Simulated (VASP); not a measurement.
TaTeSe: single point with PBE+D3(BJ)

The system is TaTeSe, a slab with vacuum.

```
CELL_PARAMETERS angstrom
3.54900 0.00000 0.00000
-1.77450 3.07352 0.00000
0.00000 0.00000 32.00000
ATOMIC_POSITIONS crystal
Ta 0.00000 0.00000 0.50341
Se 0.33333 0.66667 0.55595
Te 0.66667 0.33333 0.44089
```

```json
{
 "Program": "VASP 6.6.1",
 "Task": "single point",
 "Functional": "PBE",
 "Dispersion": "D3(BJ)",
 "Potentials or basis": "VASP PAW PBE potentials, release 64 (Ta_pv, Se, Te)",
 "Cutoff": "400 eV",
 "k mesh": "15 × 15 × 1",
 "Occupations": "gaussian, width 0.1 eV",
 "Spin": "no spin polarisation"
}
```

```
Largest force              : 1.025 eV/Å
Band gap on the k mesh     : zero (an odd number of electrons rules out a gap without spin polarisation)
Dispersion energy per atom : -0.334 eV
```

Forces on the atoms (eV/Å):
```
Ta   0.000  0.000 -0.131
Se   0.000  0.000 -0.893
Te   0.000  0.000  1.025
```

Levels at points of the mesh, in eV from the Fermi level:
| k point | band 8 | band 9 | band 10 | band 11 | band 12 | band 13 | band 14 | band 15 |
| --- | --- | --- | --- | --- | --- | --- | --- | --- |
| (0.00, 0.00, 0.00) | -2.36 | -2.36 | -0.12 | 0.35 | 0.35 | 0.84 | 0.84 | 3.35 |

Run time: 3.6 min on 1 thread of Intel(R) Xeon(R) Processor (Emerald Rapids), on a shared host, peak memory 0.42 GiB.

Caveat: spin-orbit coupling is left out, which moves the levels of the heavy elements; an odd number of electrons without spin polarisation forces a metal; a magnetic or distorted state may lie lower.
